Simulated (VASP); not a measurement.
# SnO3 (Fm-3m) in VASP: notebook

The runs below take SnO3 through single point, with r2SCAN.

All numbers are computed with VASP 6.6.1; they aren't measurements. Logs are shortened: lines on timing, memory, paths and dates and some standing lists are left out, and cuts for length are marked.

## 1. The cell of the first run

It takes space group Fm-3m (No. 225, cubic). Conventional cell: a = 5.312 Å, b = 5.312 Å, c = 5.312 Å, α = 90.00°, β = 90.00°, γ = 90.00°. Within 3.0 Å of Sn (site symmetry m-3m) lie 14 O at 2.30 to 2.66 Å. O (site symmetry m-3m) has 8 O at 2.30 Å and 6 Sn at 2.66 Å within 3.0 Å. O (site symmetry -43m) has 4 Sn at 2.30 Å and 10 O at 2.30 to 2.66 Å within 3.0 Å.

## 2. Single point, r2SCAN

File POSCAR:

```
SnO3
1.0
    0.0000000000      2.6560862690      2.6560862690
    2.6560862690      0.0000000000      2.6560862690
    2.6560862690      2.6560862690      0.0000000000
Sn O
1 3
Direct
    0.0000000000      0.0000000000      0.0000000000
    0.5000000000      0.5000000000      0.5000000000
    0.2500000000      0.2500000000      0.2500000000
    0.7500000000      0.7500000000      0.7500000000
```

File INCAR.step1:

```
PREC = Accurate
ENCUT = 660
ISMEAR = -1
SIGMA = 0.02
LREAL = F
LASPH = T
NELM = 120
NBANDS = 24
GGA = PE
ALGO = Normal
EDIFF = 1E-5
LWAVE = T
LCHARG = F
GGA_COMPAT = F
```

File INCAR.step2:

```
PREC = Accurate
ENCUT = 660
EDIFF = 1E-6
ISMEAR = -1
SIGMA = 0.02
LREAL = F
LASPH = T
NELM = 120
ALGO = Normal
ISIF = 2
LWAVE = F
LCHARG = F
METAGGA = R2SCAN
LMIXTAU = T
NBANDS = 24
ISTART = 1
GGA_COMPAT = F
```

File KPOINTS:

```
Automatic mesh
0
Gamma
  7 7 7
```

Potentials or basis: VASP PAW PBE potentials, release 64 (Sn_d, O).

Command:

```sh
$ cat potpaw_PBE.64/Sn_d/POTCAR potpaw_PBE.64/O/POTCAR > POTCAR
$ cp INCAR.step1 INCAR
$ mpirun -np 1 vasp_std > vasp.out
$ cp INCAR.step2 INCAR
$ mpirun -np 1 vasp_std > vasp.out
```

OUTCAR:

```text
PREC = Accurate
   ENCUT = 660
   EDIFF = 1E-6
   ISMEAR = -1
   LREAL = F
   LASPH = T
   NELM = 120
   ISIF = 2
   METAGGA = R2SCAN
   ISTART = 1

 ion  position               nearest neighbor table
   1  0.000  0.000  0.000-   4 2.30   4 2.30   4 2.30   3 2.30   4 2.30   3 2.30   3 2.30   3 2.30
                             2 2.66   2 2.66   2 2.66   2 2.66   2 2.66   2 2.66
   2  0.500  0.500  0.500-   1 2.66   1 2.66   1 2.66   1 2.66   1 2.66   1 2.66
   3  0.250  0.250  0.250-   1 2.30   1 2.30   1 2.30   1 2.30
   4  0.750  0.750  0.750-   1 2.30   1 2.30   1 2.30   1 2.30

  LATTYP: Found a face centered cubic cell.
 ALAT       =     5.3121725380

  Lattice vectors:

 A1 = (   0.0000000000,   2.6560862690,   2.6560862690)
 A2 = (   2.6560862690,   0.0000000000,   2.6560862690)
 A3 = (   2.6560862690,   2.6560862690,   0.0000000000)

Analysis of symmetry for initial positions (statically):
=====================================================================
 Subroutine PRICEL returns:
 Original cell was already a primitive cell.

 Routine SETGRP: Setting up the symmetry group for a
 face centered cubic supercell.

 Subroutine GETGRP returns: Found 48 space group operations
 (whereof 48 operations were pure point group operations)
 out of a pool of 48 trial point group operations.

The static configuration has the point symmetry O_h .

Analysis of symmetry for dynamics (positions and initial velocities):
=====================================================================
 Subroutine PRICEL returns:
 Original cell was already a primitive cell.

 Routine SETGRP: Setting up the symmetry group for a
 face centered cubic supercell.

 Subroutine GETGRP returns: Found 48 space group operations
 (whereof 48 operations were pure point group operations)
 out of a pool of 48 trial point group operations.

The dynamic configuration has the point symmetry O_h .

 Subroutine INISYM returns: Found 48 space group operations
 (whereof 48 operations are pure point group operations),
 and found     1 'primitive' translations

----------------------------------------------------------------------------------------

                                     Primitive cell

  volume of cell :      37.4763

  direct lattice vectors                    reciprocal lattice vectors
     0.000000000  2.656086269  2.656086269    -0.188246898  0.188246898  0.188246898
     2.656086269  0.000000000  2.656086269     0.188246898 -0.188246898  0.188246898
     2.656086269  2.656086269  0.000000000     0.188246898  0.188246898 -0.188246898

  length of vectors
     3.756273224  3.756273224  3.756273224     0.326053191  0.326053191  0.326053191

  position of ions in fractional coordinates (direct lattice)
     0.000000000  0.000000000  0.000000000
     0.500000000  0.500000000  0.500000000
     0.250000000  0.250000000  0.250000000
     0.750000000  0.750000000  0.750000000

  ion indices of the primitive-cell ions
   primitive index   ion index
                 1           1
                 2           2
                 3           3
                 4           4

----------------------------------------------------------------------------------------

 KPOINTS: Automatic mesh

Automatic generation of k-mesh.
 Grid dimensions read from file:
 generate k-points for:    7    7    7

 Generating k-lattice:

  Cartesian coordinates                     Fractional coordinates (reciprocal lattice)
    -0.026892414  0.026892414  0.026892414     0.142857143  0.000000000  0.000000000
     0.026892414 -0.026892414  0.026892414     0.000000000  0.142857143  0.000000000
     0.026892414  0.026892414 -0.026892414     0.000000000  0.000000000  0.142857143

  Length of vectors
     0.046579027  0.046579027  0.046579027

  Shift w.r.t. Gamma in fractional coordinates (k-lattice)
     0.000000000  0.000000000  0.000000000

 Subroutine IBZKPT returns following result:
 ===========================================

 Found     20 irreducible k-points:

 Following reciprocal coordinates:
            Coordinates               Weight
  0.000000  0.000000  0.000000      1.000000
  0.142857  0.000000  0.000000      8.000000
  0.285714  0.000000  0.000000      8.000000
  0.428571  0.000000  0.000000      8.000000
  0.142857  0.142857  0.000000      6.000000
  0.285714  0.142857  0.000000     24.000000
[... 12 lines left out ...]
 -0.428571  0.428571  0.142857     24.000000
 -0.285714  0.428571  0.142857     24.000000
   k-points           NKPTS =     20   k-points in BZ     NKDIM =     20   number of bands    NBANDS=     24
   number of dos      NEDOS =    301   number of ions     NIONS =      4
   total plane-waves  NPLWV =  32768
   dimension x,y,z NGX =    32 NGY =   32 NGZ =   32
   dimension x,y,z NGXF=    64 NGYF=   64 NGZF=   64
   ions per type =               1   3
   NGX,Y,Z   is equivalent  to a cutoff of  14.16, 14.16, 14.16 a.u.
   NGXF,Y,Z  is equivalent  to a cutoff of  28.33, 28.33, 28.33 a.u.
 SYSTEM =  unknown system
   PREC   = accura    normal or accurate (medium, high low for compatibility)
   ISTART =      1    job   : 0-new  1-cont  2-samecut
   ICHARG =      0    charge: 1-file 2-atom 10-const
   ISPIN  =      1    spin polarized calculation?
   LNONCOLLINEAR =      F non collinear calculations
   LSORBIT =      F    spin-orbit coupling
   LASPH  =      T    aspherical Exc in radial PAW
   ENCUT  =  660.0 eV  48.51 Ry    6.96 a.u.   7.87  7.87  7.87*2*pi/ulx,y,z
   NELM   =    120;   NELMIN=  2; NELMDL=  0     # of ELM steps
   EDIFF  = 0.1E-05   stopping-criterion for ELM
   LREAL  =      F    real-space projection
   EDIFFG = 0.1E-04   stopping-criterion for IOM
   NSW    =      0    number of steps for IOM
   IBRION =     -1    ionic relax: 0-MD 1-quasi-New 2-CG
   NFREE  =      0    steps in history (QN), initial steepest desc. (CG)
   ISIF   =      2    stress and relaxation
   ISYM   =      2    0-nonsym 1-usesym 2-fastsym
   POTIM  = 0.5000    time-step for ionic-motion
   TEBEG  =    0.0;   TEEND  =   0.0 temperature during run
   PSTRESS=    0.0 pullay stress
   NELECT =      32.0000    total number of electrons
   NUPDOWN=      -1.0000    fix difference up-down
   EMIN   =  10.00;   EMAX   =-10.00  energy-range for DOS
   EFERMI =   0.00;   METHOD = LEGACY
   ISMEAR =    -1;   SIGMA  =   0.02  broadening in eV -4-tet -1-fermi 0-gaus
   EFERMI_NEDOS =   21; number of points for ismear=-14 and -15
   IALGO  =     38    algorithm
   IMIX   =      4    mixing-type and parameters
     AMIX     =   0.40;   BMIX     =  1.00
     AMIX_MAG =   1.60;   BMIX_MAG =  1.00
  volume/ion in A,a.u.               =       9.37        63.23
  Fermi-wavevector in a.u.,A,eV,Ry     =   1.553123  2.934978 32.819871  2.412193
  Thomas-Fermi vector in A             =   2.657400
   LORBIT       =      0    0 simple, 1 ext, 2 COOP (PROOUT), +10 PAW based schemes
   METAGGA = R2SCAN    functional components
   LHFCALC =     F    Hartree Fock is set to
   AEXX    =    0.0000 exact exchange contribution
   IVDW    =     0    specifies the selected vdW correction
   LEPSILON=     F    determine dielectric tensor
   LRPA    =     F    only Hartree local field effects (RPA)
 non-spin polarized calculation
  energy-cutoff  :      660.00
  volume of cell :       37.48
 maximum number of plane-waves:      1464
   NGX = 15   NGY = 15   NGZ = 15

 number of electron      32.0000001 magnetization

 Free energy of the ion-electron system (eV)
  ---------------------------------------------------
  ext. energy  EPLUGINS =         0.00000000
  ---------------------------------------------------
  free energy    TOTEN  =       -42.48557303 eV

  energy without entropy =      -42.47723582  energy(sigma->0) =      -42.48140443

 E-fermi :   7.7578     XC(G=0): -13.4587

 val. band max:        7.7529248062   @ k =  -0.2857   0.4286   0.1429
 cond. band min:       7.7828665906   @ k =  -0.4286   0.1429   0.0000
 fundamental gap:      0.0299417843
 Fermi energy:         7.7578272565

 k-point     1 :       0.0000    0.0000    0.0000
  band No.  band energies     occupation
      1     -13.9025      2.00000
      2     -13.9025      2.00000
      3     -13.9025      2.00000
      4     -13.7908      2.00000
      5     -13.7908      2.00000
      6     -13.7280      2.00000
[... 16 lines left out ...]
     23      21.8443      0.00000
     24      29.3609      0.00000

 k-point     2 :       0.1429    0.0000    0.0000
  band No.  band energies     occupation
      1     -13.9739      2.00000
      2     -13.8935      2.00000
      3     -13.8935      2.00000
      4     -13.7923      2.00000
      5     -13.7923      2.00000
      6     -13.5107      2.00000
[... 16 lines left out ...]
     23      22.6556      0.00000
     24      28.8647      0.00000

 k-point     3 :       0.2857    0.0000    0.0000
  band No.  band energies     occupation
      1     -14.1359      2.00000
      2     -13.8785      2.00000
      3     -13.8785      2.00000
      4     -13.7902      2.00000
      5     -13.7902      2.00000
      6     -12.8854      2.00000
[... 16 lines left out ...]
     23      24.4853      0.00000
     24      27.9906      0.00000

 k-point     4 :       0.4286    0.0000    0.0000
  band No.  band energies     occupation
      1     -14.2549      2.00000
      2     -13.8736      2.00000
      3     -13.8736      2.00000
      4     -13.7812      2.00000
      5     -13.7811      2.00000
      6     -12.0873      2.00000
[... 16 lines left out ...]
     23      26.4105      0.00000
     24      27.8840      0.00000

 k-point     5 :       0.1429    0.1429    0.0000
  band No.  band energies     occupation
      1     -13.9898      2.00000
      2     -13.8848      2.00000
      3     -13.8848      2.00000
      4     -13.8138      2.00000
      5     -13.7857      2.00000
      6     -13.4481      2.00000
[... 343 lines left out ...]
 k-point    18 :      -0.4286    0.2857    0.1429
  band No.  band energies     occupation
      1     -14.1768      2.00000
      2     -14.0195      2.00000
      3     -13.8655      2.00000
      4     -13.8342      2.00000
      5     -13.7850      2.00000
      6     -11.5257      2.00000
[... 16 lines left out ...]
     23      26.0608      0.00000
     24      26.5368      0.00000

 k-point    19 :      -0.4286    0.4286    0.1429
  band No.  band energies     occupation
      1     -14.2527      2.00000
      2     -13.9461      2.00000
      3     -13.9116      2.00000
      4     -13.8095      2.00000
      5     -13.7761      2.00000
      6     -11.3817      2.00000
[... 16 lines left out ...]
     23      25.0432      0.00000
     24      25.5020      0.00000

 k-point    20 :      -0.2857    0.4286    0.1429
  band No.  band energies     occupation
      1     -14.1694      2.00000
      2     -14.0683      2.00000
      3     -13.8969      2.00000
      4     -13.8105      2.00000
      5     -13.7857      2.00000
      6     -10.7401      2.00000
[... 16 lines left out ...]
     23      25.7244      0.00000
     24      25.7786      0.00000

------------------------ aborting loop because EDIFF is reached ----------------------------------------

  FORCE on cell =-STRESS in cart. coord.  units (eV):
  Direction    XX          YY          ZZ          XY          YZ          ZX
  --------------------------------------------------------------------------------------
  -------------------------------------------------------------------------------------
  Total        0.1341577      0.1341577      0.1341577     -0.0000000      0.0000000     -0.0000000
  in kB        5.7354806      5.7354806      5.7354806     -0.0000000      0.0000000     -0.0000000
  external PRESSURE =       5.7354806 kB  Pullay stress =       0.0000000 kB

 VOLUME and BASIS-vectors are now :
 -----------------------------------------------------------------------------
  energy-cutoff  :      660.00
  volume of cell :       37.48
      direct lattice vectors                 reciprocal lattice vectors
     0.000000000  2.656086269  2.656086269    -0.188246898  0.188246898  0.188246898
     2.656086269  0.000000000  2.656086269     0.188246898 -0.188246898  0.188246898
     2.656086269  2.656086269  0.000000000     0.188246898  0.188246898 -0.188246898

 POSITION                                       TOTAL-FORCE (eV/Angst)
 -----------------------------------------------------------------------------------
      0.00000      0.00000      0.00000        -0.000000      0.000000     -0.000000
      2.65609      2.65609      2.65609        -0.000000      0.000000     -0.000000
      1.32804      1.32804      1.32804        -0.000000     -0.000000      0.000000
      3.98413      3.98413      3.98413         0.000000      0.000000     -0.000000
 -----------------------------------------------------------------------------------
    total drift:                                0.000000     -0.000000      0.000000

  FREE ENERGIE OF THE ION-ELECTRON SYSTEM (eV)
  ---------------------------------------------------
  free  energy   TOTEN  =       -42.4855730339 eV

  energy  without entropy=      -42.4772358228  energy(sigma->0) =      -42.48140443
```

Run time: 76 s. Hardware: 1 thread of Intel Xeon 8481C, shared host; peak memory 0.2 GiB.

Results:

* Free energy: -42.4856 eV
* Pressure: 0.6 GPa
* Band gap on the k mesh: zero (bands 16 and 17 overlap by 1.52 eV)

Levels at points of the mesh, in eV from the Fermi level:
```csv
k point,band 14,band 15,band 16,band 17,band 18,band 19
"(0.00, 0.00, 0.00)",-3.27,-1.26,-1.26,-1.26,-0.20,9.55
```

Caveat: the PAW data sets were made with another functional, which shifts forces and pressure a little; spin-orbit coupling is left out, which moves the levels of the heavy elements.

## 3. Single point, r2SCAN

This run uses another cell than the first one, of 9.23 Å³/atom.

File POSCAR:

```
SnO3
1.0
    0.0000000000      2.6427388766      2.6427388766
    2.6427388766      0.0000000000      2.6427388766
    2.6427388766      2.6427388766      0.0000000000
Sn O
1 3
Direct
    0.0000000000      0.0000000000      0.0000000000
    0.5000000000      0.5000000000      0.5000000000
    0.2500000000      0.2500000000      0.2500000000
    0.7500000000      0.7500000000      0.7500000000
```

File INCAR.step1:

```
SYSTEM = SnO3
PREC = Accurate ; ENCUT = 660
ISMEAR = -1 ; SIGMA = 0.02
LREAL = .FALSE. ; LASPH = .TRUE.
NELM = 120 ; NBANDS = 24
GGA = PE ; ALGO = Normal
EDIFF = 1E-5 ; LWAVE = .TRUE.
LCHARG = .FALSE. ; GGA_COMPAT = .FALSE.
```

File INCAR.step2:

```
SYSTEM = SnO3
PREC = Accurate ; ENCUT = 660
EDIFF = 1E-6 ; ISMEAR = -1
SIGMA = 0.02 ; LREAL = .FALSE.
LASPH = .TRUE. ; NELM = 120
ALGO = Normal ; ISIF = 2
LWAVE = .FALSE. ; LCHARG = .TRUE.
METAGGA = R2SCAN ; LMIXTAU = .TRUE.
LELF = .TRUE. ; LVHAR = .TRUE.
NBANDS = 24 ; ISTART = 1
GGA_COMPAT = .FALSE.
```

File KPOINTS:

```
Automatic mesh
0
G
  7 7 7
  0 0 0
```

Potentials or basis: VASP PAW PBE potentials, release 64 (Sn_d, O).

Command:

```sh
$ cat potpaw_PBE.64/Sn_d/POTCAR potpaw_PBE.64/O/POTCAR > POTCAR
$ cp INCAR.step1 INCAR
$ mpirun -np 1 vasp_std > vasp.out
$ cp INCAR.step2 INCAR
$ mpirun -np 1 vasp_std > vasp.out
```

Wall time 2.5 min (1 thread of AMD EPYC (Zen 3), shared host); peak memory 0.17 GiB.

It converged, with:

- Free energy: -42.4759 eV
- Pressure: 3.8 GPa
- Band gap on the k mesh: zero (bands 16 and 17 overlap by 1.55 eV)

Levels at points of the mesh, in eV from the Fermi level:
| k point | band 12 | band 13 | band 14 | band 15 | band 16 | band 17 | band 18 | band 19 | band 20 | band 21 |
| --- | --- | --- | --- | --- | --- | --- | --- | --- | --- | --- |
| (0.00, 0.00, 0.00) | -3.34 | -3.34 | -3.34 | -1.29 | -1.29 | -1.29 | -0.04 | 9.68 | 9.68 | 9.68 |

Caveat: the cell stands under pressure; the PAW data sets were made with another functional, which shifts forces and pressure a little; spin-orbit coupling is left out, which moves the levels of the heavy elements.

The gap in the log of VASP goes by the Fermi energy; the results here count the filled bands.